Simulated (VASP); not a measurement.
# Ni (Fm-3m) in VASP: a series of runs

Runs on Ni. Level: LDA. Tasks: single point, relaxation of cell and atoms.

All numbers are computed with VASP 6.6.1; they aren't measurements. Logs are shortened: lines on timing, memory, paths and dates and some standing lists are left out, and cuts for length are marked.

### 1 The cell of the first run

Symmetry: Fm-3m, No. 225, cubic system. Conventional cell: a = 3.425 Å, b = 3.425 Å, c = 3.425 Å, α = 90.00°, β = 90.00°, γ = 90.00°. Within 3.2 Å of Ni (site symmetry m-3m) lie 12 Ni at 2.42 Å.

### 2 Single point, LDA, collinear spin, ferromagnetic start

INCAR

```
PREC = Accurate
ENCUT = 520
EDIFF = 1E-7
ISMEAR = -1
SIGMA = 0.05
LREAL = False
LASPH = True
NELM = 150
ALGO = Normal
ISIF = 2
LWAVE = False
LCHARG = False
ISPIN = 2
MAGMOM = 0.8
LORBIT = 11
LMAXMIX = 4
NBANDS = 15
```

KPOINTS

```
regular mesh
0
Gamma
  15 15 15
```

POSCAR

```
Ni
1.0
    0.0000000000      1.7124645921      1.7124645921
    1.7124645921      0.0000000000      1.7124645921
    1.7124645921      1.7124645921      0.0000000000
Ni
1
Direct
    0.0000000000      0.0000000000      0.0000000000
```

Potentials or basis: VASP PAW LDA potentials, release 64 (Ni).

Started as:

```console
$ cat potpaw_LDA.64/Ni/POTCAR > POTCAR
$ mpirun -np 1 vasp_std > vasp.out
```

OUTCAR:

```text
PREC = Accurate
   ENCUT = 520
   EDIFF = 1E-7
   ISMEAR = -1
   LREAL = False
   LASPH = True
   NELM = 150
   ISIF = 2
   ISPIN = 2
   LORBIT = 11

 ion  position               nearest neighbor table
   1  0.000  0.000  0.000-

  LATTYP: Found a face centered cubic cell.
 ALAT       =     3.4249291842

  Lattice vectors:

 A1 = (   0.0000000000,   1.7124645921,   1.7124645921)
 A2 = (   1.7124645921,   0.0000000000,   1.7124645921)
 A3 = (   1.7124645921,   1.7124645921,   0.0000000000)

Analysis of symmetry for initial positions (statically):
=====================================================================
 Subroutine PRICEL returns:
 Original cell was already a primitive cell.

 Routine SETGRP: Setting up the symmetry group for a
 face centered cubic supercell.

 Subroutine GETGRP returns: Found 48 space group operations
 (whereof 48 operations were pure point group operations)
 out of a pool of 48 trial point group operations.

The static configuration has the point symmetry O_h .

Analysis of symmetry for dynamics (positions and initial velocities):
=====================================================================
 Subroutine PRICEL returns:
 Original cell was already a primitive cell.

 Routine SETGRP: Setting up the symmetry group for a
 face centered cubic supercell.

 Subroutine GETGRP returns: Found 48 space group operations
 (whereof 48 operations were pure point group operations)
 out of a pool of 48 trial point group operations.

The dynamic configuration has the point symmetry O_h .

Analysis of structural, dynamic, and magnetic symmetry:
=====================================================================
 Subroutine PRICEL returns:
 Original cell was already a primitive cell.

 Routine SETGRP: Setting up the symmetry group for a
 face centered cubic supercell.

 Subroutine GETGRP returns: Found 48 space group operations
 (whereof 48 operations were pure point group operations)
 out of a pool of 48 trial point group operations.

The overall configuration has the point symmetry O_h .

 Subroutine INISYM returns: Found 48 space group operations
 (whereof 48 operations are pure point group operations),
 and found     1 'primitive' translations

----------------------------------------------------------------------------------------

                                     Primitive cell

  volume of cell :      10.0437

  direct lattice vectors                    reciprocal lattice vectors
     0.000000000  1.712464592  1.712464592    -0.291976840  0.291976840  0.291976840
     1.712464592  0.000000000  1.712464592     0.291976840 -0.291976840  0.291976840
     1.712464592  1.712464592  0.000000000     0.291976840  0.291976840 -0.291976840

[... 117 lines left out ...]
   NGX =  9   NGY =  9   NGZ =  9

 number of electron      10.0000000 magnetization       0.8000000

 number of electron       9.9999990 magnetization       0.6036406

 Free energy of the ion-electron system (eV)
  ---------------------------------------------------
  ext. energy  EPLUGINS =         0.00000000
  ---------------------------------------------------
  free energy    TOTEN  =        -6.58546632 eV

  energy without entropy =       -6.57120533  energy(sigma->0) =       -6.57833583

 E-fermi :  10.2105     XC(G=0): -14.0931

 val. band max:       10.2104043496   @ k =   0.4667   0.2000   0.0667
 cond. band min:      10.2123393887   @ k =  -0.4000   0.2667   0.0000
 fundamental gap:      0.0019350391
 Fermi energy:        10.2104880114

 spin component 1

 k-point     1 :       0.0000    0.0000    0.0000
  band No.  band energies     occupation
      1       0.6625      1.00000
      2       7.6485      1.00000
      3       7.6485      1.00000
      4       7.6485      1.00000
      5       8.9417      1.00000
      6       8.9417      1.00000
      7      34.6637      0.00000
      8      39.0586      0.00000
      9      39.0586      0.00000
     10      39.0586      0.00000
     11      42.3183      0.00000
     12      42.3183      0.00000
     13      42.3183      0.00000
     14      45.2873      0.00000
[... 403 lines left out ...]
      4       8.0808      1.00000
      5       8.5480      1.00000
      6       9.1413      1.00000
      7      30.9138      0.00000
      8      33.6653      0.00000
      9      33.9020      0.00000
     10      36.3253      0.00000
     11      41.5470      0.00000
     12      45.6168      0.00000
     13      47.2802      0.00000
     14      48.0068      0.00000
     15      53.3029      0.00000

 [... further k-points ...]

 spin component 2

 k-point     1 :       0.0000    0.0000    0.0000
  band No.  band energies     occupation
      1       0.7107      1.00000
      2       8.2646      1.00000
      3       8.2646      1.00000
      4       8.2646      1.00000
      5       9.5114      1.00000
      6       9.5114      1.00000
      7      34.6541      0.00000
      8      39.1083      0.00000
      9      39.1083      0.00000
     10      39.1083      0.00000
     11      42.4927      0.00000
     12      42.4927      0.00000
     13      42.4927      0.00000
     14      45.2705      0.00000
[... 403 lines left out ...]
      4       8.7054      1.00000
      5       9.1046      1.00000
      6       9.7202      0.99994
      7      31.0547      0.00000
      8      33.8017      0.00000
      9      33.9722      0.00000
     10      36.3959      0.00000
     11      41.7501      0.00000
     12      45.6970      0.00000
     13      47.3217      0.00000
     14      48.0636      0.00000
     15      53.3353      0.00000

 [... further k-points ...]
[... 5 lines left out ...]
  --------------------------------------------------------------------------------------
  -------------------------------------------------------------------------------------
  Total       -0.0122710     -0.0122710     -0.0122710      0.0000000      0.0000000     -0.0000000
  in kB       -1.9574676     -1.9574676     -1.9574676      0.0000000      0.0000000     -0.0000000
  external PRESSURE =      -1.9574676 kB  Pullay stress =       0.0000000 kB

 VOLUME and BASIS-vectors are now :
 -----------------------------------------------------------------------------
  energy-cutoff  :      520.00
  volume of cell :       10.04
      direct lattice vectors                 reciprocal lattice vectors
     0.000000000  1.712464592  1.712464592    -0.291976840  0.291976840  0.291976840
     1.712464592  0.000000000  1.712464592     0.291976840 -0.291976840  0.291976840
     1.712464592  1.712464592  0.000000000     0.291976840  0.291976840 -0.291976840

 POSITION                                       TOTAL-FORCE (eV/Angst)
 -----------------------------------------------------------------------------------
      0.00000      0.00000      0.00000         0.000000      0.000000      0.000000
 -----------------------------------------------------------------------------------
    total drift:                                0.000000     -0.000000      0.000000

  FREE ENERGIE OF THE ION-ELECTRON SYSTEM (eV)
  ---------------------------------------------------
  free  energy   TOTEN  =        -6.5854663203 eV

  energy  without entropy=       -6.5712053327  energy(sigma->0) =       -6.57833583

 total charge

# of ion       s       p       d       tot
------------------------------------------
    1        0.535   0.571   8.366   9.473

 magnetization (x)

# of ion       s       p       d       tot
------------------------------------------
    1       -0.005  -0.019   0.627   0.603
```

OSZICAR:

```text
N       E                     dE             d eps       ncg     rms          rms(c)
DAV:   1     0.306068246737E+02    0.30607E+02   -0.42333E+03  7741   0.879E+02
DAV:   2    -0.635499533332E+01   -0.36962E+02   -0.34341E+02  8110   0.163E+02
DAV:   3    -0.769925790570E+01   -0.13443E+01   -0.13308E+01  8894   0.302E+01
DAV:   4    -0.770643034435E+01   -0.71724E-02   -0.71714E-02  8762   0.211E+00
DAV:   5    -0.770649735520E+01   -0.67011E-04   -0.67011E-04  9132   0.186E-01    0.110E+01
DAV:   6    -0.689108067230E+01    0.81542E+00   -0.12931E+01 10447   0.410E+01    0.552E+00
DAV:   7    -0.660906682682E+01    0.28201E+00   -0.20129E+00  9185   0.147E+01    0.215E+00
DAV:   8    -0.658869300948E+01    0.20374E-01   -0.23104E-02  9549   0.102E+00    0.926E-01
DAV:   9    -0.658607891026E+01    0.26141E-02   -0.15276E-03 11955   0.224E-01    0.265E-01
DAV:  10    -0.658552433037E+01    0.55458E-03   -0.34807E-04 12181   0.976E-02    0.583E-02
DAV:  11    -0.658546404608E+01    0.60284E-04   -0.65156E-05 11795   0.463E-02    0.251E-02
DAV:  12    -0.658546582126E+01   -0.17752E-05   -0.14923E-06  8280   0.936E-03    0.111E-02
DAV:  13    -0.658546637079E+01   -0.54953E-06   -0.44124E-07  9435   0.583E-03    0.328E-03
DAV:  14    -0.658546632032E+01    0.50461E-07   -0.11555E-08  6435   0.119E-03
   1 F= -.65854663E+01 E0= -.65783358E+01  d E =-.142610E-01  mag=     0.6036
```

Wall time 40 s (1 thread of AMD EPYC 7R43 (Zen 3), shared host); peak memory 0.1 GiB.

Results:

```
Free energy                                           : -6.5855 eV
Pressure                                              : -0.2 GPa
Net moment                                            : 0.60 μB per cell
Site moments                                          : Ni +0.60 μB
Valence electrons inside the program's atomic spheres : Ni 9.47
```

### 3 Relaxation of cell and atoms, LDA, collinear spin, ferromagnetic start

This run uses another cell than the first one, of 10.94 Å³/atom, 1.089 times its volume.

INCAR

```
PREC = Accurate
ENCUT = 600
EDIFF = 1E-6
ISMEAR = -1
SIGMA = 0.05
LREAL = F
LASPH = T
NELM = 150
ALGO = Normal
ISIF = 3
LWAVE = F
LCHARG = F
ISPIN = 2
MAGMOM = 0.8
LORBIT = 11
LMAXMIX = 4
GGA = CA
IBRION = 2
NSW = 80
EDIFFG = -0.01
```

KPOINTS

```
Automatic mesh
0
Gamma
  15 15 15
```

POSCAR

```
Ni
1.0
    0.0000000000      1.7619400000      1.7619400000
    1.7619400000      0.0000000000      1.7619400000
    1.7619400000      1.7619400000      0.0000000000
Ni
1
Direct
    0.0000000000      0.0000000000      0.0000000000
```

Potentials or basis: VASP PAW LDA potentials, release 64 (Ni).

Started as:

```console
$ cat potpaw_LDA.64/Ni/POTCAR > POTCAR
$ mpirun -np 1 vasp_std > vasp.out
```

Run time: 76 s. Hardware: 1 thread of AMD EPYC 7R43 (Zen 3), shared host; peak memory 0.11 GiB.

Results (log left out):

- Free energy: -6.5859 eV
- Relaxed volume: 10.03 Å³/atom
- Relaxed cell: a = 2.421 Å, b = 2.421 Å, c = 2.421 Å, α = 60.00°, β = 60.00°, γ = 60.00°
- Space group after relaxing (to 0.05 Å): Fm-3m (No. 225)
- Energy gained by relaxing: 54.5 meV/atom
- Ionic steps: 4
- Pressure after relaxing: 0.0 GPa
- Net moment: 0.60 μB per cell
- Site moments: Ni +0.60 μB
- Valence electrons inside the program's atomic spheres: Ni 9.47

Step by step:
```tsv
step	energy change (eV)	largest force (eV/Å)	pressure (GPa)	volume (Å³)
1	0.0000	0.0000	-17.73	10.94
2	0.0214	0.0000	29.61	9.13
3	-0.0545	0.0000	-0.43	10.05
4	-0.0545	0.0000	0.00	10.03
```

Final structure:
```
Ni
1.0
     0.00000    1.71181    1.71181
     1.71181    0.00000    1.71181
     1.71181    1.71181    0.00000
Ni
1
Direct
  0.00000 0.00000 0.00000
```

Levels at points of the mesh, in eV from the Fermi level:
Spin up:
```csv
k point,band 1,band 2,band 3,band 4,band 5,band 6,band 7,band 8,band 9
"(0.00, 0.00, 0.00)",-9.56,-2.56,-2.56,-2.56,-1.27,-1.27,24.46,28.87,28.87
```
Spin down:
| k point | band 3 | band 4 | band 5 | band 6 | band 7 | band 8 |
| --- | --- | --- | --- | --- | --- | --- |
| (0.00, 0.00, 0.00) | -1.95 | -1.95 | -0.70 | -0.70 | 24.45 | 28.92 |

### 4 Single point, LDA

This run uses another cell than the first one, of 10.01 Å³/atom, 0.996 times its volume.

INCAR

```
PREC = Accurate
ENCUT = 520
EDIFF = 1E-7
ISMEAR = -1
SIGMA = 0.1
LREAL = F
LASPH = T
NELM = 100
ALGO = Normal
ISIF = 2
LWAVE = F
LCHARG = F
GGA = CA
NBANDS = 11
```

KPOINTS

```
regular mesh
0
Gamma
  15 15 15
```

POSCAR

```
Ni
1.0
    0.0000000000      1.7104399103      1.7104399103
    1.7104399103      0.0000000000      1.7104399103
    1.7104399103      1.7104399103      0.0000000000
Ni
1
Direct
    0.0000000000      0.0000000000      0.0000000000
```

Potentials or basis: VASP PAW LDA potentials, release 64 (Ni).

Started as:

```console
$ cat potpaw_LDA.64/Ni/POTCAR > POTCAR
$ mpirun -np 1 vasp_std > vasp.out
```

OUTCAR:

```text
PREC = Accurate
   ENCUT = 520
   EDIFF = 1E-7
   ISMEAR = -1
   LREAL = F
   LASPH = T
   NELM = 100
   ISIF = 2
   GGA = CA

 ion  position               nearest neighbor table
   1  0.000  0.000  0.000-

  LATTYP: Found a face centered cubic cell.
 ALAT       =     3.4208798206

  Lattice vectors:

 A1 = (   0.0000000000,   1.7104399103,   1.7104399103)
 A2 = (   1.7104399103,   0.0000000000,   1.7104399103)
 A3 = (   1.7104399103,   1.7104399103,   0.0000000000)

Analysis of symmetry for initial positions (statically):
[... 506 lines left out ...]
      3       8.4157      2.00000
      4       8.4561      2.00000
      5       8.8899      1.99999
      6       9.4991      1.99729
      7      31.0857      0.00000
      8      33.8460      0.00000
      9      34.0325      0.00000
     10      36.4639      0.00000
     11      41.8024      0.00000

 [... further k-points ...]
[... 5 lines left out ...]
  --------------------------------------------------------------------------------------
  -------------------------------------------------------------------------------------
  Total       -0.0057669     -0.0057669     -0.0057669     -0.0000000      0.0000000      0.0000000
  in kB       -0.9232158     -0.9232158     -0.9232158     -0.0000000      0.0000000      0.0000000
  external PRESSURE =      -0.9232158 kB  Pullay stress =       0.0000000 kB

 VOLUME and BASIS-vectors are now :
 -----------------------------------------------------------------------------
  energy-cutoff  :      520.00
  volume of cell :       10.01
      direct lattice vectors                 reciprocal lattice vectors
     0.000000000  1.710439910  1.710439910    -0.292322459  0.292322459  0.292322459
     1.710439910  0.000000000  1.710439910     0.292322459 -0.292322459  0.292322459
     1.710439910  1.710439910  0.000000000     0.292322459  0.292322459 -0.292322459

 POSITION                                       TOTAL-FORCE (eV/Angst)
 -----------------------------------------------------------------------------------
      0.00000      0.00000      0.00000         0.000000      0.000000      0.000000
 -----------------------------------------------------------------------------------
    total drift:                               -0.000000     -0.000000     -0.000000

  FREE ENERGIE OF THE ION-ELECTRON SYSTEM (eV)
  ---------------------------------------------------
  free  energy   TOTEN  =        -6.5918254311 eV

  energy  without entropy=       -6.5118375306  energy(sigma->0) =       -6.55183148
```

OSZICAR:

```text
N       E                     dE             d eps       ncg     rms          rms(c)
DAV:   1     0.280563681642E+02    0.28056E+02   -0.49468E+03  2760   0.127E+03
DAV:   2    -0.679074287067E+01   -0.34847E+02   -0.33063E+02  2751   0.175E+02
DAV:   3    -0.771104920462E+01   -0.92031E+00   -0.91322E+00  3000   0.332E+01
DAV:   4    -0.771884521291E+01   -0.77960E-02   -0.77937E-02  2915   0.270E+00
DAV:   5    -0.771900980767E+01   -0.16459E-03   -0.16459E-03  3040   0.370E-01    0.109E+01
DAV:   6    -0.691576279904E+01    0.80325E+00   -0.14614E+01  3203   0.557E+01    0.551E+00
DAV:   7    -0.661655619447E+01    0.29921E+00   -0.23644E+00  3165   0.210E+01    0.201E+00
DAV:   8    -0.659412657562E+01    0.22430E-01   -0.27735E-02  3874   0.156E+00    0.535E-01
DAV:   9    -0.659182263373E+01    0.23039E-02   -0.19812E-03  3854   0.316E-01    0.482E-02
DAV:  10    -0.659182188532E+01    0.74842E-06   -0.34885E-05  3663   0.476E-02    0.340E-02
DAV:  11    -0.659182544102E+01   -0.35557E-05   -0.15054E-06  3395   0.146E-02    0.259E-03
DAV:  12    -0.659182543108E+01    0.99403E-08   -0.30633E-08  1737   0.149E-03
   1 F= -.65918254E+01 E0= -.65518315E+01  d E =-.799879E-01
```

Wall time 7.1 s (1 thread of Intel Xeon Platinum 8375C at 2.90GHz (Ice Lake), shared host); peak memory 0.12 GiB.

Results:

```
Free energy            : -6.5918 eV
Pressure               : -0.1 GPa
Band gap on the k mesh : zero (band 5 reaches 10.30 eV, above the bottom of band 6 at 9.24 eV)
```

Levels at points of the mesh, in eV from the Fermi level:
| k point | band 1 | band 2 | band 3 | band 4 | band 5 | band 6 | band 7 | band 8 | band 9 | band 10 |
| --- | --- | --- | --- | --- | --- | --- | --- | --- | --- | --- |
| (0.00, 0.00, 0.00) | -9.44 | -2.14 | -2.14 | -2.14 | -0.87 | -0.87 | 24.58 | 29.04 | 29.04 | 29.04 |

Caveat: the run has no spin polarisation. Spin polarisation is off, so any magnetic state and its effect on volume and gap are missing.

### 5 Relaxation of cell and atoms, LDA

This run uses another cell than the first one, of 10.94 Å³/atom, 1.089 times its volume.

INCAR

```
  PREC = Accurate
  ENCUT = 600
  EDIFF = 1E-7
  ISMEAR = -1
  SIGMA = 0.1
  LREAL = False
  LASPH = True
  NELM = 100
  ALGO = Normal
  ISIF = 3
  LWAVE = False
  LCHARG = False
  IBRION = 2
  NSW = 80
  EDIFFG = -0.01
```

KPOINTS is that of step 4.

POSCAR

```
Ni
1.0
    0.0000000000      1.7619400000      1.7619400000
    1.7619400000      0.0000000000      1.7619400000
    1.7619400000      1.7619400000      0.0000000000
Ni
1
Direct
    0.0000000000      0.0000000000      0.0000000000
```

Started as:

```console
$ cat potpaw_LDA.64/Ni/POTCAR > POTCAR
$ mpirun -np 1 vasp_std > vasp.out
```

Run time: 21 s. Hardware: 1 thread of Intel Xeon Platinum 8375C at 2.90GHz (Ice Lake), shared host; peak memory 0.13 GiB.

The run converged. Its results:

- Free energy: -6.5923 eV
- Relaxed volume: 10.00 Å³/atom
- Relaxed cell: a = 2.418 Å, b = 2.418 Å, c = 2.418 Å, α = 60.00°, β = 60.00°, γ = 60.00°
- Space group after relaxing (to 0.05 Å): Fm-3m (No. 225)
- Energy gained by relaxing: 58.5 meV/atom
- Ionic steps: 4
- Pressure after relaxing: 0.0 GPa
- Band gap on the k mesh: zero (band 5 reaches 10.32 eV, above the bottom of band 6 at 9.25 eV)

The path:
```
step  energy change (eV)  largest force (eV/Å)  pressure (GPa)  volume (Å³)
   1              0.0000                0.0000          -18.27        10.94
   2              0.0226                0.0000           31.04         9.08
   3             -0.0585                0.0000           -0.46        10.02
   4             -0.0585                0.0000            0.01        10.00
```

Final structure:
```yaml
crystal:
  lattice:
    - [0.00000, 1.71001, 1.71001]
    - [1.71001, 0.00000, 1.71001]
    - [1.71001, 1.71001, 0.00000]
  atoms:
    - { symbol: Ni, position: [0.00000, 0.00000, 0.00000] }
```

Levels at points of the mesh, in eV from the Fermi level:
| k point | band 3 | band 4 | band 5 | band 6 | band 7 | band 8 |
| --- | --- | --- | --- | --- | --- | --- |
| (0.00, 0.00, 0.00) | -2.14 | -2.14 | -0.87 | -0.87 | 24.59 | 29.05 |

Caveat: the run has no spin polarisation.

### 6 Summary

```tsv
task	spin	cell	cutoff (eV)	smearing	gap on the mesh (eV)	pressure (GPa)	moment (μB)	relaxed volume (Å³/atom)
single point	collinear, ferromagnetic start	a = 2.422 Å, angles 60.0°, 1 atom	520	fermi-dirac 0.05 eV	none	-0.2	0.60	-
relaxation of cell and atoms	collinear, ferromagnetic start	relaxed from a = 2.492 Å, angles 60.0°, 1 atom	600	fermi-dirac 0.05 eV	none	0.0	0.60	10.03
single point	off	a = 2.419 Å, angles 60.0°, 1 atom	520	fermi-dirac 0.1 eV	none	-0.1	-	-
relaxation of cell and atoms	off	relaxed from a = 2.492 Å, angles 60.0°, 1 atom	600	fermi-dirac 0.1 eV	none	0.0	-	10.00
```

Alike in all rows: level LDA; potentials or basis VASP PAW LDA potentials, release 64 (Ni); k mesh 15 × 15 × 15.

Total energies depend on the potentials used, so only differences within one code and one set of settings carry meaning.
